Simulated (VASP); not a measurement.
# InGa3As4 (Pmm2) in VASP: settings compared, part 2 of 2

VASP 6.6.1. Earlier steps stand in the parts before.

### 4 Single point, r2SCAN (volume changed by -3%)

Input file POSCAR:

```
InGa3As4
1.0
    4.0390243051      0.0000000000      0.0000000000
    0.0000000000      8.0923473191      0.0000000000
    0.0000000000      0.0000000000      5.7210430969
Ga As In
3 4 1
Direct
    0.0000000000      0.7582199642     -0.0001614312
    0.5000000000      0.0000000000      0.4980438961
    0.0000000000      0.2417800358     -0.0001614312
    0.5000000000      0.7627617284      0.2403125225
    0.0000000000      0.0000000000      0.7413020086
    0.5000000000      0.2372382716      0.2403125225
    0.0000000000      0.5000000000      0.7799366619
    0.5000000000      0.5000000000      0.5004152507
```

Input file INCAR.step1:

```
SYSTEM = InGa3As4
PREC = Accurate
ENCUT = 520
ISMEAR = -1
SIGMA = 0.02
LREAL = .FALSE.
LASPH = .TRUE.
NELM = 100
NBANDS = 46
GGA = PE
ALGO = Normal
EDIFF = 1E-4
LWAVE = .TRUE.
LCHARG = .FALSE.
```

Input file INCAR.step2:

```
SYSTEM = InGa3As4
PREC = Accurate
ENCUT = 520
EDIFF = 1E-6
ISMEAR = -1
SIGMA = 0.02
LREAL = .FALSE.
LASPH = .TRUE.
NELM = 100
ALGO = Normal
ISIF = 2
LWAVE = .FALSE.
LCHARG = .FALSE.
METAGGA = R2SCAN
LMIXTAU = .TRUE.
NBANDS = 46
ISTART = 1
```

Input file KPOINTS:

```
regular mesh
0
G
  6 4 4
  0 0 0
```

Potentials or basis: VASP PAW PBE potentials, release 64 (Ga_d, As, In_d).

Started as:

```
cat potpaw_PBE.64/Ga_d/POTCAR potpaw_PBE.64/As/POTCAR potpaw_PBE.64/In_d/POTCAR > POTCAR
cp INCAR.step1 INCAR
mpirun -np 1 vasp_std > vasp.out
cp INCAR.step2 INCAR
mpirun -np 1 vasp_std > vasp.out
```

OUTCAR:

```text
SYSTEM = InGa3As4
   PREC = Accurate
   ENCUT = 520
   EDIFF = 1E-6
   ISMEAR = -1
   LREAL = .FALSE.
   LASPH = .TRUE.
   NELM = 100
   ISIF = 2
   METAGGA = R2SCAN
   ISTART = 1

 ion  position               nearest neighbor table
   1  0.000  0.758  1.000-   7 2.44   4 2.44   4 2.44   5 2.45
   2  0.500  0.000  0.498-   4 2.42   6 2.42   5 2.45   5 2.45
   3  0.000  0.242  1.000-   7 2.44   6 2.44   6 2.44   5 2.45
   4  0.500  0.763  0.240-   2 2.42   1 2.44   1 2.44   8 2.60
   5  0.000  0.000  0.741-   2 2.45   2 2.45   3 2.45   1 2.45
   6  0.500  0.237  0.240-   2 2.42   3 2.44   3 2.44   8 2.60
   7  0.000  0.500  0.780-   1 2.44   3 2.44   8 2.58   8 2.58
   8  0.500  0.500  0.500-   7 2.58   7 2.58   4 2.60   6 2.60

  LATTYP: Found a simple orthorhombic cell.
 ALAT       =     4.0390243051
 B/A-ratio  =     1.4164418594
 C/A-ratio  =     2.0035401394

  Lattice vectors:

 A1 = (  -4.0390243051,   0.0000000000,   0.0000000000)
 A2 = (   0.0000000000,   0.0000000000,   5.7210430969)
 A3 = (   0.0000000000,   8.0923473191,   0.0000000000)

Analysis of symmetry for initial positions (statically):
=====================================================================
 Subroutine PRICEL returns:
 Original cell was already a primitive cell.

 Routine SETGRP: Setting up the symmetry group for a
 simple orthorhombic supercell.

 Subroutine GETGRP returns: Found  4 space group operations
 (whereof  4 operations were pure point group operations)
 out of a pool of  8 trial point group operations.

The static configuration has the point symmetry C_2v.

Analysis of symmetry for dynamics (positions and initial velocities):
=====================================================================
 Subroutine PRICEL returns:
 Original cell was already a primitive cell.

 Routine SETGRP: Setting up the symmetry group for a
 simple orthorhombic supercell.

[... 132 lines left out ...]
   EFERMI_NEDOS =   21; number of points for ismear=-14 and -15
   IALGO  =     38    algorithm
   IMIX   =      4    mixing-type and parameters
     AMIX     =   0.40;   BMIX     =  1.00
     AMIX_MAG =   1.60;   BMIX_MAG =  1.00
  volume/ion in A,a.u.               =      23.37       157.74
  Fermi-wavevector in a.u.,A,eV,Ry     =   1.190996  2.250656 19.299472  1.418471
  Thomas-Fermi vector in A             =   2.327068
   LORBIT       =      0    0 simple, 1 ext, 2 COOP (PROOUT), +10 PAW based schemes
   METAGGA = R2SCAN    functional components
   LHFCALC =     F    Hartree Fock is set to
   AEXX    =    0.0000 exact exchange contribution
   IVDW    =     0    specifies the selected vdW correction
   LEPSILON=     F    determine dielectric tensor
   LRPA    =     F    only Hartree local field effects (RPA)
 non-spin polarized calculation
  energy-cutoff  :      520.00
  volume of cell :      186.99
 maximum number of plane-waves:      5086
   NGX = 15   NGY = 31   NGZ = 21

 number of electron      72.0000058 magnetization

 Free energy of the ion-electron system (eV)
  ---------------------------------------------------
  ext. energy  EPLUGINS =         0.00000000
  ---------------------------------------------------
  free energy    TOTEN  =      -119.05357287 eV

  energy without entropy =     -119.05357287  energy(sigma->0) =     -119.05357287

 E-fermi :   4.5000     XC(G=0): -10.1871

 val. band max:        4.1112095869   @ k =   0.0000   0.0000   0.0000
 cond. band min:       4.8872606806   @ k =   0.0000   0.0000   0.0000
 fundamental gap:      0.7760510937
 Fermi energy:         4.4999541921

 k-point     1 :       0.0000    0.0000    0.0000
  band No.  band energies     occupation
      1     -11.3331      2.00000
      2     -11.2995      2.00000
      3     -11.2914      2.00000
      4     -11.2239      2.00000
      5     -11.2227      2.00000
      6     -11.2133      2.00000
[... 1165 lines left out ...]
     45      10.5046      0.00000
     46      10.5258      0.00000

 [... further k-points ...]
[... 5 lines left out ...]
  --------------------------------------------------------------------------------------
  -------------------------------------------------------------------------------------
  Total        2.6456807      2.6575112      2.6743887      0.0000000      0.0000000      0.0000000
  in kB       22.6684495     22.7698144     22.9144219      0.0000000      0.0000000      0.0000000
  external PRESSURE =      22.7842286 kB  Pullay stress =       0.0000000 kB

 VOLUME and BASIS-vectors are now :
 -----------------------------------------------------------------------------
  energy-cutoff  :      520.00
  volume of cell :      186.99
      direct lattice vectors                 reciprocal lattice vectors
     4.039024305  0.000000000  0.000000000     0.247584546  0.000000000  0.000000000
     0.000000000  8.092347319  0.000000000     0.000000000  0.123573539  0.000000000
     0.000000000  0.000000000  5.721043097     0.000000000  0.000000000  0.174793300

 POSITION                                       TOTAL-FORCE (eV/Angst)
 -----------------------------------------------------------------------------------
      0.00000      6.13578      5.72012        -0.000000      0.008717     -0.003722
      2.01951      0.00000      2.84933        -0.000000      0.000000      0.034940
      0.00000      1.95657      5.72012        -0.000000     -0.008717     -0.003722
      2.01951      6.17253      1.37484         0.000000     -0.001196     -0.016053
      0.00000      0.00000      4.24102        -0.000000      0.000000     -0.009334
      2.01951      1.91981      1.37484         0.000000      0.001196     -0.016053
      0.00000      4.04617      4.46205        -0.000000      0.000000      0.045230
      2.01951      4.04617      2.86290        -0.000000      0.000000     -0.031284
 -----------------------------------------------------------------------------------
    total drift:                                0.000000      0.000000      0.001873

  FREE ENERGIE OF THE ION-ELECTRON SYSTEM (eV)
  ---------------------------------------------------
  free  energy   TOTEN  =      -119.0535728698 eV

  energy  without entropy=     -119.0535728697  energy(sigma->0) =     -119.05357287
```

OSZICAR.step1:

```text
N       E                     dE             d eps       ncg     rms          rms(c)
DAV:   1     0.664948085836E+03    0.66495E+03   -0.32610E+04  3530   0.213E+03
DAV:   2     0.810138249733E+02   -0.58393E+03   -0.56259E+03  3462   0.583E+02
DAV:   3    -0.258086191158E+02   -0.10682E+03   -0.10369E+03  3796   0.192E+02
DAV:   4    -0.328210514661E+02   -0.70124E+01   -0.69651E+01  4204   0.478E+01
DAV:   5    -0.330010933693E+02   -0.18004E+00   -0.17986E+00  4066   0.844E+00    0.770E+00
DAV:   6    -0.322966980845E+02    0.70440E+00   -0.12482E+00  4752   0.125E+01    0.407E+00
DAV:   7    -0.322160817629E+02    0.80616E-01   -0.72974E-01  4628   0.399E+00    0.109E+00
DAV:   8    -0.322183344893E+02   -0.22527E-02   -0.11816E-01  4182   0.341E+00    0.528E-01
DAV:   9    -0.322189715758E+02   -0.63709E-03   -0.95750E-03  4050   0.105E+00    0.369E-01
DAV:  10    -0.322197299573E+02   -0.75838E-03   -0.25014E-03  4710   0.376E-01    0.180E-01
DAV:  11    -0.322200153723E+02   -0.28542E-03   -0.70439E-04  3382   0.170E-01    0.837E-02
DAV:  12    -0.322200057923E+02    0.95800E-05   -0.70743E-05  2476   0.834E-02
   1 F= -.32220006E+02 E0= -.32220004E+02  d E =-.341846E-05
```

It took 8.1 min on 1 thread of AMD EPYC 9R45 (Zen 5), shared host; peak memory 0.45 GiB.

Results:

* Free energy: -119.0536 eV
* Pressure: 2.3 GPa
* Largest force: 0.045 eV/Å
* Band gap on the k mesh: 0.78 eV, direct

Forces on the atoms (eV/Å):
```
Ga   0.000  0.009 -0.004
Ga   0.000  0.000  0.035
Ga   0.000 -0.009 -0.004
As   0.000 -0.001 -0.016
As   0.000  0.000 -0.009
As   0.000  0.001 -0.016
As   0.000  0.000  0.045
In   0.000  0.000 -0.031
```

Levels at points of the mesh, in eV from the valence-band top:
| k point | band 34 | band 35 | band 36 | band 37 | band 38 | band 39 |
| --- | --- | --- | --- | --- | --- | --- |
| (0.00, 0.00, 0.00) | -0.10 | -0.05 | 0.00 | 0.78 | 1.63 | 1.94 |
| (0.50, 0.00, 0.00) | -2.68 | -1.49 | -1.11 | 1.66 | 1.70 | 1.91 |
| (0.00, 0.50, 0.00) | -1.32 | -0.50 | -0.13 | 1.94 | 2.23 | 2.34 |
| (0.50, 0.50, 0.00) | -2.67 | -2.53 | -2.28 | 2.57 | 2.96 | 3.01 |
| (0.00, 0.00, 0.50) | -1.22 | -1.19 | -0.83 | 1.20 | 1.35 | 2.24 |
| (0.50, 0.00, 0.50) | -1.22 | -1.22 | -1.03 | 1.14 | 1.48 | 4.62 |
| (0.00, 0.50, 0.50) | -1.66 | -1.60 | -0.94 | 2.31 | 2.31 | 2.46 |
| (0.50, 0.50, 0.50) | -2.03 | -1.98 | -1.98 | 3.17 | 3.22 | 3.28 |

Caveat: the cell differs from its parent crystal (volume changed by -3%); the PAW data sets were made with another functional, which shifts forces and pressure a little; spin-orbit coupling is left out, which moves the levels of the heavy elements. A k mesh can miss the band edges.

### 5 Single point, PBE (volume changed by -3%)

Input file INCAR:

```
  PREC = Accurate
  ENCUT = 520
  EDIFF = 1E-6
  ISMEAR = -1
  SIGMA = 0.02
  LREAL = False
  LASPH = True
  NELM = 60
  ALGO = Normal
  ISIF = 2
  LWAVE = False
  LCHARG = False
  GGA = PE
  NBANDS = 46
```

Input file KPOINTS:

```
regular mesh
0
Gamma
  6 4 4
```

Input file POSCAR:

```
InGa3As4
1.0
    4.0946956173      0.0000000000      0.0000000000
    0.0000000000      8.2067257147      0.0000000000
    0.0000000000      0.0000000000      5.8001878814
Ga As In
3 4 1
Direct
    0.0000000000      0.7580414007     -0.0002489526
    0.5000000000      0.0000000000      0.4980044470
    0.0000000000      0.2419585993     -0.0002489526
    0.5000000000      0.7623847093      0.2406404709
    0.0000000000      0.0000000000      0.7416947380
    0.5000000000      0.2376152907      0.2406404709
    0.0000000000      0.5000000000      0.7791784276
    0.5000000000      0.5000000000      0.5003393506
```

Potentials or basis: VASP PAW PBE potentials, release 64 (Ga_d, As, In_d).

Started as:

```
cat potpaw_PBE.64/Ga_d/POTCAR potpaw_PBE.64/As/POTCAR potpaw_PBE.64/In_d/POTCAR > POTCAR
mpirun -np 1 vasp_std > vasp.out
```

OUTCAR:

```text
PREC = Accurate
   ENCUT = 520
   EDIFF = 1E-6
   ISMEAR = -1
   LREAL = False
   LASPH = True
   NELM = 60
   ISIF = 2
   GGA = PE

 ion  position               nearest neighbor table
   1  0.000  0.758  1.000-   7 2.47   4 2.48   4 2.48   5 2.49
   2  0.500  0.000  0.498-   4 2.46   6 2.46   5 2.49   5 2.49
   3  0.000  0.242  1.000-   7 2.47   6 2.48   6 2.48   5 2.49
   4  0.500  0.762  0.241-   2 2.46   1 2.48   1 2.48   8 2.63
   5  0.000  0.000  0.742-   1 2.49   3 2.49   2 2.49   2 2.49
   6  0.500  0.238  0.241-   2 2.46   3 2.48   3 2.48   8 2.63
   7  0.000  0.500  0.779-   1 2.47   3 2.47   8 2.61   8 2.61
[... 1389 lines left out ...]
  Total        2.3900859      2.3645202      2.3579229      0.0000000      0.0000000      0.0000000
  in kB       19.6467394     19.4365868     19.3823566      0.0000000      0.0000000      0.0000000
  external PRESSURE =      19.4885609 kB  Pullay stress =       0.0000000 kB

 VOLUME and BASIS-vectors are now :
 -----------------------------------------------------------------------------
  energy-cutoff  :      520.00
  volume of cell :      194.91
      direct lattice vectors                 reciprocal lattice vectors
     4.094695617  0.000000000  0.000000000     0.244218397  0.000000000  0.000000000
     0.000000000  8.206725715  0.000000000     0.000000000  0.121851276  0.000000000
     0.000000000  0.000000000  5.800187881     0.000000000  0.000000000  0.172408208

 POSITION                                       TOTAL-FORCE (eV/Angst)
 -----------------------------------------------------------------------------------
      0.00000      6.22104      5.79874        -0.000000      0.003489      0.001912
      2.04735      0.00000      2.88852        -0.000000      0.000000      0.029716
      0.00000      1.98569      5.79874        -0.000000     -0.003489      0.001912
      2.04735      6.25668      1.39576         0.000000      0.000161     -0.015129
      0.00000      0.00000      4.30197        -0.000000      0.000000     -0.015796
      2.04735      1.95004      1.39576         0.000000     -0.000161     -0.015129
      0.00000      4.10336      4.51938        -0.000000      0.000000      0.028809
      2.04735      4.10336      2.90206        -0.000000      0.000000     -0.016296
 -----------------------------------------------------------------------------------
    total drift:                                0.000000      0.000000     -0.000153

  FREE ENERGIE OF THE ION-ELECTRON SYSTEM (eV)
  ---------------------------------------------------
  free  energy   TOTEN  =       -32.3871981684 eV

  energy  without entropy=      -32.3865264320  energy(sigma->0) =      -32.38686230
```

OSZICAR:

```text
N       E                     dE             d eps       ncg     rms          rms(c)
DAV:   1     0.651848589113E+03    0.65185E+03   -0.32493E+04  3474   0.208E+03
DAV:   2     0.752993947766E+02   -0.57655E+03   -0.55599E+03  3498   0.565E+02
DAV:   3    -0.266135797810E+02   -0.10191E+03   -0.98580E+02  3822   0.187E+02
DAV:   4    -0.329526785602E+02   -0.63391E+01   -0.62982E+01  4200   0.456E+01
DAV:   5    -0.331265849002E+02   -0.17391E+00   -0.17365E+00  4104   0.817E+00    0.738E+00
DAV:   6    -0.324523814973E+02    0.67420E+00   -0.12307E+00  4682   0.119E+01    0.385E+00
DAV:   7    -0.323831399445E+02    0.69242E-01   -0.67303E-01  4616   0.367E+00    0.109E+00
DAV:   8    -0.323857457070E+02   -0.26058E-02   -0.11034E-01  4208   0.323E+00    0.486E-01
DAV:   9    -0.323861316029E+02   -0.38590E-03   -0.96773E-03  4074   0.106E+00    0.357E-01
DAV:  10    -0.323869260683E+02   -0.79447E-03   -0.25191E-03  4820   0.341E-01    0.161E-01
DAV:  11    -0.323872008928E+02   -0.27482E-03   -0.64516E-04  3784   0.133E-01    0.696E-02
DAV:  12    -0.323871884252E+02    0.12468E-04   -0.73991E-05  4716   0.616E-02    0.265E-02
DAV:  13    -0.323871972676E+02   -0.88424E-05   -0.29338E-05  3976   0.417E-02    0.104E-02
DAV:  14    -0.323871981684E+02   -0.90080E-06   -0.19338E-06  3248   0.174E-02
   1 F= -.32387198E+02 E0= -.32386862E+02  d E =-.671736E-03
```

Wall time 13 min (1 thread of Oxide Virtual Turin-like, shared host); peak memory 0.43 GiB.

Results:

| Property | Result |
| --- | --- |
| Free energy | -32.3872 eV |
| Pressure | 1.9 GPa |
| Largest force | 0.030 eV/Å |
| Band gap on the k mesh | 0.04 eV, direct |

Forces on the atoms (eV/Å):
```
Ga   0.000  0.003  0.002
Ga   0.000  0.000  0.030
Ga   0.000 -0.003  0.002
As   0.000  0.000 -0.015
As   0.000  0.000 -0.016
As   0.000  0.000 -0.015
As   0.000  0.000  0.029
In   0.000  0.000 -0.016
```

Levels at points of the mesh, in eV from the valence-band top:
```tsv
k point	band 33	band 34	band 35	band 36	band 37	band 38	band 39	band 40
(0.00, 0.00, 0.00)	-1.04	-0.10	-0.05	0.00	0.04	1.42	1.66	2.32
(0.50, 0.00, 0.00)	-2.49	-2.45	-1.36	-1.02	1.44	1.49	1.62	1.80
(0.00, 0.50, 0.00)	-1.38	-1.23	-0.45	-0.12	1.68	1.80	1.84	2.58
(0.50, 0.50, 0.00)	-2.51	-2.45	-2.32	-2.10	2.30	2.66	2.70	2.70
(0.00, 0.00, 0.50)	-1.28	-1.12	-1.09	-0.77	0.75	0.90	1.96	2.06
(0.50, 0.00, 0.50)	-1.30	-1.12	-1.12	-0.95	0.69	0.99	4.18	4.28
(0.00, 0.50, 0.50)	-1.54	-1.53	-1.52	-0.87	1.87	1.90	2.02	2.44
(0.50, 0.50, 0.50)	-1.88	-1.86	-1.81	-1.81	2.69	2.75	2.81	2.96
```

Caveat: the cell differs from its parent crystal (volume changed by -3%); spin-orbit coupling is left out, which moves the levels of the heavy elements.

### 6 Single point, PBE

This run uses another cell than the first one, of 25.12 Å³/atom, 1.064 times its volume.

Input file INCAR:

```
SYSTEM = InGa3As4
PREC = Accurate
ENCUT = 520
EDIFF = 1E-6
ISMEAR = -1
SIGMA = 0.02
LREAL = .False.
LASPH = .True.
NELM = 80
ALGO = Normal
ISIF = 2
LWAVE = .False.
LCHARG = .False.
GGA = PE
NBANDS = 46
```

Input file KPOINTS:

```
regular mesh
0
Gamma
  6 4 4
  0 0 0
```

Edit POSCAR of step 5 so:

```diff
@@ -2,5 +2,5 @@
 1.0
-    4.0946956173      0.0000000000      0.0000000000
-    0.0000000000      8.2067257147      0.0000000000
-    0.0000000000      0.0000000000      5.8001878814
+    4.1364811116      0.0000000000      0.0000000000
+    0.0000000000      8.2904735981      0.0000000000
+    0.0000000000      0.0000000000      5.8593775600
 Ga As In
```

Potentials or basis: VASP PAW PBE potentials, release 64 (Ga_d, As, In_d).

Started as:

```
cat potpaw_PBE.64/Ga_d/POTCAR potpaw_PBE.64/As/POTCAR potpaw_PBE.64/In_d/POTCAR > POTCAR
mpirun -np 1 vasp_std > vasp.out
```

It took 12 min on 1 thread of Oxide Virtual Turin-like, shared host; peak memory 0.45 GiB.

Results (log left out):

```yaml
Free_energy: -32.4269 eV
Pressure: 0.1 GPa
Largest_force: 0.007 eV/Å
Band_gap_on_the_k_mesh: 0.04 eV, indirect (least direct gap 0.05 eV)
```

Forces on the atoms (eV/Å):
```
Ga   0.000  0.001 -0.001
Ga   0.000  0.000  0.002
Ga   0.000 -0.001 -0.001
As   0.000 -0.006  0.004
As   0.000  0.000 -0.001
As   0.000  0.006  0.004
As   0.000  0.000 -0.004
In   0.000  0.000 -0.002
```

Levels at points of the mesh, in eV from the valence-band top:
| k point | band 33 | band 34 | band 35 | band 36 | band 37 | band 38 | band 39 | band 40 |
| --- | --- | --- | --- | --- | --- | --- | --- | --- |
| (0.00, 0.00, 0.00) | -0.95 | -0.12 | -0.05 | -0.01 | 0.04 | 1.50 | 1.71 | 2.30 |
| (0.50, 0.00, 0.00) | -2.35 | -2.31 | -1.27 | -0.94 | 1.54 | 1.58 | 1.67 | 1.85 |
| (0.00, 0.50, 0.00) | -1.27 | -1.13 | -0.39 | -0.07 | 1.69 | 1.76 | 1.82 | 2.56 |
| (0.50, 0.50, 0.00) | -2.36 | -2.30 | -2.18 | -1.97 | 2.34 | 2.72 | 2.73 | 2.73 |
| (0.00, 0.00, 0.50) | -1.19 | -1.03 | -1.00 | -0.69 | 0.72 | 0.88 | 2.00 | 2.11 |
| (0.50, 0.00, 0.50) | -1.21 | -1.03 | -1.03 | -0.87 | 0.67 | 0.95 | 4.11 | 4.21 |
| (0.00, 0.50, 0.50) | -1.44 | -1.43 | -1.42 | -0.79 | 1.83 | 1.88 | 1.98 | 2.38 |
| (0.50, 0.50, 0.50) | -1.76 | -1.74 | -1.69 | -1.69 | 2.65 | 2.71 | 2.76 | 2.89 |

Caveat: spin-orbit coupling is left out, which moves the levels of the heavy elements.

### 7 Overview

```tsv
level	cell	gap on the mesh (eV)	pressure (GPa)	largest force (eV/Å)
PBE	a = 4.052, b = 8.121, c = 5.740 Å, 8 atoms	0.25	4.1	0.07
PBE	a = 4.080, b = 8.175, c = 5.779 Å, 8 atoms	0.11	2.7	0.04
r2SCAN	a = 4.039, b = 8.092, c = 5.721 Å, 8 atoms	0.78	2.3	0.05
PBE	a = 4.095, b = 8.207, c = 5.800 Å, 8 atoms	0.04	1.9	0.03
PBE	a = 4.136, b = 8.290, c = 5.859 Å, 8 atoms	0.04	0.1	0.01
```

Alike in all rows: task single point; potentials or basis VASP PAW PBE potentials, release 64 (Ga_d, As, In_d); no spin polarisation; k mesh 6 × 4 × 4; cutoff (eV) 520; smearing fermi-dirac 0.02 eV.

Caveats: spin-orbit coupling is left out, which moves the levels of the heavy elements; the PAW data sets were made with another functional, which shifts forces and pressure a little (some runs).

Absolute energies hang on the potentials; compare differences alone.
